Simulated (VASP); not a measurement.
# MgRuO (P-6m2) in VASP: single point with PBE

Aim: the single point of MgRuO with PBE.

All numbers are computed with VASP 6.6.1; they aren't measurements. Logs are shortened: lines on timing, memory, paths and dates and some standing lists are left out, and cuts for length are marked.

### 1 The cell of the first run

It takes space group P-6m2 (No. 187, hexagonal). Conventional cell: a = 3.709 Å, b = 3.709 Å, c = 4.022 Å, α = 90.00°, β = 90.00°, γ = 120.00°. Within 2.8 Å of Mg (site symmetry -6m2) lie 3 Ru at 2.14 Å. Within 2.8 Å of Ru (site symmetry -6m2) lie 3 Mg at 2.14 Å. O (site symmetry -6m2) has 6 Mg at 2.94 Å and 6 Ru at 2.94 Å and 8 O at 3.71 to 4.02 Å within 4.1 Å.

The cell was generated, and may not be a known phase.

### 2 Single point, PBE, collinear spin, ferromagnetic start

Contents of INCAR:

```
PREC     = Accurate       # precision mode
ENCUT    = 840            # plane-wave cutoff, eV
EDIFF    = 1E-6           # SCF threshold, eV
ISMEAR   = 0              # smearing method
SIGMA    = 0.1            # smearing width, eV
LREAL    = False          # projectors in reciprocal space
LASPH    = True           # aspherical terms in the spheres
NELM     = 200            # most SCF steps
ALGO     = Normal         # electronic algorithm
ISIF     = 2              # what is computed and relaxed
LWAVE    = False          # write WAVECAR
LCHARG   = True           # write CHGCAR
ISPIN    = 2              # spin polarisation
MAGMOM   = 0 1 0          # initial moments
LORBIT   = 11             # projections on sites
LMAXMIX  = 4              # l up to which the mixer works
GGA      = PE             # functional
LELF     = True           # ELF
LVHAR    = True         
NBANDS   = 27             # bands
GGA_COMPAT= False
```

Contents of KPOINTS:

```
Automatic mesh
0
Gamma
  6 6 4
```

Contents of POSCAR:

```
MgRuO
1.0
    3.7090743600      0.0000000000      0.0000000000
   -1.8545371800      3.2121526200      0.0000000000
    0.0000000000      0.0000000000      4.0222861800
Mg Ru O
1 1 1
Direct
    0.6666666700      0.3333333300      0.5000000000
    0.3333333300      0.6666666700      0.5000000000
    0.0000000000      0.0000000000      0.0000000000
```

Potentials or basis: VASP PAW PBE potentials, release 64 (Mg_sv, Ru_sv, O).

Launch:

```bash
cat potpaw_PBE.64/Mg_sv/POTCAR potpaw_PBE.64/Ru_sv/POTCAR potpaw_PBE.64/O/POTCAR > POTCAR
mpirun -np 1 vasp_std > vasp.out
```

OUTCAR:

```text
PREC = Accurate
   ENCUT = 840
   EDIFF = 1E-6
   ISMEAR = 0
   LREAL = False
   LASPH = True
   NELM = 200
   ISIF = 2
   ISPIN = 2
   LORBIT = 11
   GGA = PE

 ion  position               nearest neighbor table
   1  0.667  0.333  0.500-   2 2.14   2 2.14   2 2.14
   2  0.333  0.667  0.500-   1 2.14   1 2.14   1 2.14
   3  0.000  0.000  0.000-

  LATTYP: Found a hexagonal cell.
 ALAT       =     3.7090743600
 C/A-ratio  =     1.0844447400

  Lattice vectors:

 A1 = (   3.7090743600,   0.0000000000,   0.0000000000)
 A2 = (  -1.8545371800,   3.2121526200,   0.0000000000)
 A3 = (   0.0000000000,   0.0000000000,   4.0222861800)

Analysis of symmetry for initial positions (statically):
=====================================================================
 Subroutine PRICEL returns:
 Original cell was already a primitive cell.

 Routine SETGRP: Setting up the symmetry group for a
 hexagonal supercell.

 Subroutine GETGRP returns: Found 12 space group operations
 (whereof 12 operations were pure point group operations)
 out of a pool of 24 trial point group operations.

The static configuration has the point symmetry D_3h.

Analysis of symmetry for dynamics (positions and initial velocities):
=====================================================================
 Subroutine PRICEL returns:
 Original cell was already a primitive cell.

 Routine SETGRP: Setting up the symmetry group for a
 hexagonal supercell.

 Subroutine GETGRP returns: Found 12 space group operations
 (whereof 12 operations were pure point group operations)
 out of a pool of 24 trial point group operations.

The dynamic configuration has the point symmetry D_3h.

Analysis of structural, dynamic, and magnetic symmetry:
=====================================================================
 Subroutine PRICEL returns:
 Original cell was already a primitive cell.

 Routine SETGRP: Setting up the symmetry group for a
 hexagonal supercell.

 Subroutine GETGRP returns: Found 12 space group operations
 (whereof 12 operations were pure point group operations)
 out of a pool of 24 trial point group operations.

The overall configuration has the point symmetry D_3h.

 Subroutine INISYM returns: Found 12 space group operations
 (whereof 12 operations are pure point group operations),
 and found     1 'primitive' translations

----------------------------------------------------------------------------------------

                                     Primitive cell

  volume of cell :      47.9220

  direct lattice vectors                    reciprocal lattice vectors
     3.709074360  0.000000000  0.000000000     0.269609046  0.155658855  0.000000000
    -1.854537180  3.212152620  0.000000000     0.000000000  0.311317711  0.000000000
     0.000000000  0.000000000  4.022286180     0.000000000  0.000000000  0.248614831

  length of vectors
     3.709074360  3.709074360  4.022286180     0.311317711  0.311317711  0.248614831

  position of ions in fractional coordinates (direct lattice)
     0.666666670  0.333333330  0.500000000
     0.333333330  0.666666670  0.500000000
     0.000000000  0.000000000  0.000000000

  ion indices of the primitive-cell ions
   primitive index   ion index
                 1           1
                 2           2
                 3           3

----------------------------------------------------------------------------------------

 KPOINTS: Automatic mesh

Automatic generation of k-mesh.
 Grid dimensions read from file:
 generate k-points for:    6    6    4

 Generating k-lattice:

  Cartesian coordinates                     Fractional coordinates (reciprocal lattice)
     0.044934841  0.025943143  0.000000000     0.166666667  0.000000000  0.000000000
     0.000000000  0.051886285  0.000000000     0.000000000  0.166666667  0.000000000
     0.000000000  0.000000000  0.062153708     0.000000000  0.000000000  0.250000000

  Length of vectors
     0.051886285  0.051886285  0.062153708

  Shift w.r.t. Gamma in fractional coordinates (k-lattice)
     0.000000000  0.000000000  0.000000000

 Subroutine IBZKPT returns following result:
 ===========================================

 Found     21 irreducible k-points:

 Following reciprocal coordinates:
            Coordinates               Weight
  0.000000  0.000000  0.000000      1.000000
  0.166667  0.000000  0.000000      6.000000
  0.333333  0.000000  0.000000      6.000000
  0.500000  0.000000  0.000000      3.000000
  0.166667  0.166667  0.000000      6.000000
  0.333333  0.166667  0.000000     12.000000
[... 13 lines left out ...]
  0.333333  0.166667  0.500000     12.000000
  0.333333  0.333333  0.500000      2.000000
   k-points           NKPTS =     21   k-points in BZ     NKDIM =     21   number of bands    NBANDS=     27
   number of dos      NEDOS =    301   number of ions     NIONS =      3
   total plane-waves  NPLWV =  51840
   dimension x,y,z NGX =    36 NGY =   36 NGZ =   40
   dimension x,y,z NGXF=    72 NGYF=   72 NGZF=   80
   ions per type =               1   1   1
   NGX,Y,Z   is equivalent  to a cutoff of  16.14, 16.14, 16.53 a.u.
   NGXF,Y,Z  is equivalent  to a cutoff of  32.27, 32.27, 33.06 a.u.
 SYSTEM =  unknown system
   PREC   = accura    normal or accurate (medium, high low for compatibility)
   ISTART =      0    job   : 0-new  1-cont  2-samecut
   ICHARG =      2    charge: 1-file 2-atom 10-const
   ISPIN  =      2    spin polarized calculation?
   LNONCOLLINEAR =      F non collinear calculations
   LSORBIT =      F    spin-orbit coupling
   LASPH  =      T    aspherical Exc in radial PAW
   ENCUT  =  840.0 eV  61.74 Ry    7.86 a.u.   8.77  8.77  9.51*2*pi/ulx,y,z
   NELM   =    200;   NELMIN=  2; NELMDL= -5     # of ELM steps
   EDIFF  = 0.1E-05   stopping-criterion for ELM
   LREAL  =      F    real-space projection
   EDIFFG = 0.1E-04   stopping-criterion for IOM
   NSW    =      0    number of steps for IOM
   IBRION =     -1    ionic relax: 0-MD 1-quasi-New 2-CG
   NFREE  =      0    steps in history (QN), initial steepest desc. (CG)
   ISIF   =      2    stress and relaxation
   ISYM   =      2    0-nonsym 1-usesym 2-fastsym
   POTIM  = 0.5000    time-step for ionic-motion
   TEBEG  =    0.0;   TEEND  =   0.0 temperature during run
   PSTRESS=    0.0 pullay stress
   NELECT =      32.0000    total number of electrons
   NUPDOWN=      -1.0000    fix difference up-down
   EMIN   =  10.00;   EMAX   =-10.00  energy-range for DOS
   EFERMI =   0.00;   METHOD = LEGACY
   ISMEAR =     0;   SIGMA  =   0.10  broadening in eV -4-tet -1-fermi 0-gaus
   EFERMI_NEDOS =   21; number of points for ismear=-14 and -15
   IALGO  =     38    algorithm
   IMIX   =      4    mixing-type and parameters
     AMIX     =   0.40;   BMIX     =  1.00
     AMIX_MAG =   1.60;   BMIX_MAG =  1.00
  volume/ion in A,a.u.               =      15.97       107.80
  Fermi-wavevector in a.u.,A,eV,Ry     =   1.430913  2.704034 27.858097  2.047512
  Thomas-Fermi vector in A             =   2.550707
   LORBIT       =     11    0 simple, 1 ext, 2 COOP (PROOUT), +10 PAW based schemes
   GGA     = PE    functional components
   LHFCALC =     F    Hartree Fock is set to
   AEXX    =    0.0000 exact exchange contribution
   IVDW    =     0    specifies the selected vdW correction
   LEPSILON=     F    determine dielectric tensor
   LRPA    =     F    only Hartree local field effects (RPA)
 spin polarized calculation
 Gauss-broadening in eV      SIGMA  =   0.10
  energy-cutoff  :      840.00
  volume of cell :       47.92
 maximum number of plane-waves:      2673
 NGX is ok and might be reduce to    36
   NGX = 17   NGY = 17   NGZ = 19

 number of electron      32.0000004 magnetization       2.1259046

 Free energy of the ion-electron system (eV)
  ---------------------------------------------------
  ext. energy  EPLUGINS =         0.00000000
  ---------------------------------------------------
  free energy    TOTEN  =        -9.74437965 eV

  energy without entropy =       -9.73014356  energy(sigma->0) =       -9.73726161

 E-fermi :   4.3382     XC(G=0): -10.3545

 val. band max:        4.3255123310   @ k =   0.1667   0.0000   0.5000
 cond. band min:       4.3414187562   @ k =   0.1667   0.1667   0.5000
 fundamental gap:      0.0159064251
 Fermi energy:         4.3381853327

 spin component 1

 k-point     1 :       0.0000    0.0000    0.0000
  band No.  band energies     occupation
      1     -70.7733      1.00000
      2     -67.6164      1.00000
      3     -38.2190      1.00000
      4     -38.1651      1.00000
      5     -38.1651      1.00000
      6     -37.4148      1.00000
[... 19 lines left out ...]
     26      18.9889      0.00000
     27      18.9889      0.00000
[... 571 lines left out ...]
 k-point    21 :       0.3333    0.3333    0.5000
  band No.  band energies     occupation
      1     -70.7596      1.00000
      2     -67.6348      1.00000
      3     -38.3252      1.00000
      4     -38.1881      1.00000
      5     -37.6595      1.00000
      6     -37.5712      1.00000
[... 19 lines left out ...]
     26      21.4033      0.00000
     27      22.6736      0.00000
 Fermi energy:         4.3381853327

 spin component 2

 k-point     1 :       0.0000    0.0000    0.0000
  band No.  band energies     occupation
      1     -70.7726      1.00000
      2     -66.4340      1.00000
      3     -37.8232      1.00000
      4     -37.8232      1.00000
      5     -37.4816      1.00000
      6     -36.4711      1.00000
[... 19 lines left out ...]
     26      19.1035      0.00000
     27      19.1035      0.00000
[... 571 lines left out ...]
 k-point    21 :       0.3333    0.3333    0.5000
  band No.  band energies     occupation
      1     -70.7633      1.00000
      2     -66.4481      1.00000
      3     -37.9471      1.00000
      4     -37.5720      1.00000
      5     -37.4568      1.00000
      6     -36.6143      1.00000
[... 19 lines left out ...]
     26      21.3903      0.00000
     27      22.8103      0.00000

------------------------ aborting loop because EDIFF is reached ----------------------------------------

  FORCE on cell =-STRESS in cart. coord.  units (eV):
  Direction    XX          YY          ZZ          XY          YZ          ZX
  --------------------------------------------------------------------------------------
  -------------------------------------------------------------------------------------
  Total       11.0051794     11.0051794     -7.4389367      0.0000000      0.0000000      0.0000000
  in kB      367.9366346    367.9366346   -248.7062893      0.0000000      0.0000000      0.0000000
  external PRESSURE =     162.3889933 kB  Pullay stress =       0.0000000 kB

 VOLUME and BASIS-vectors are now :
 -----------------------------------------------------------------------------
  energy-cutoff  :      840.00
  volume of cell :       47.92
      direct lattice vectors                 reciprocal lattice vectors
     3.709074360  0.000000000  0.000000000     0.269609046  0.155658855  0.000000000
    -1.854537180  3.212152620  0.000000000     0.000000000  0.311317711  0.000000000
     0.000000000  0.000000000  4.022286180     0.000000000  0.000000000  0.248614831

 POSITION                                       TOTAL-FORCE (eV/Angst)
 -----------------------------------------------------------------------------------
      1.85454      1.07072      2.01114        -0.000000      0.000000      0.000000
     -0.00000      2.14144      2.01114         0.000000      0.000000      0.000000
      0.00000      0.00000      0.00000        -0.000000     -0.000000      0.000000
 -----------------------------------------------------------------------------------
    total drift:                                0.000007     -0.000004      0.000000

  FREE ENERGIE OF THE ION-ELECTRON SYSTEM (eV)
  ---------------------------------------------------
  free  energy   TOTEN  =        -9.7443796516 eV

  energy  without entropy=       -9.7301435624  energy(sigma->0) =       -9.73726161

 total charge

# of ion       s       p       d       tot
------------------------------------------
    1        2.173   6.032   0.050   8.255
    2        2.123   5.946   5.893  13.962
    3        1.599   3.111   0.000   4.710
--------------------------------------------------
tot          5.895  15.090   5.943  26.928

 magnetization (x)

# of ion       s       p       d       tot
------------------------------------------
    1       -0.013   0.005   0.007  -0.000
    2        0.004   0.002   1.598   1.604
    3        0.005   0.299   0.000   0.304
--------------------------------------------------
tot         -0.004   0.306   1.606   1.908
```

Wall time 2.4 min (1 thread of AMD EPYC 7R43 (Zen 3), shared host); peak memory 0.27 GiB.

What came out:

- Free energy: -9.7444 eV
- Pressure: 16.2 GPa
- Net moment: 2.13 μB per cell
- Site moments: Mg -0.00; Ru +1.60; O +0.30 μB
- Valence electrons inside the program's atomic spheres: Mg 8.26; Ru 13.96; O 4.71

Stress tensor (GPa, compression positive):
```
 36.79   0.00   0.00
  0.00  36.79   0.00
  0.00   0.00 -24.87
```

Caveat: the k points lie up to 0.39 Å⁻¹ apart.
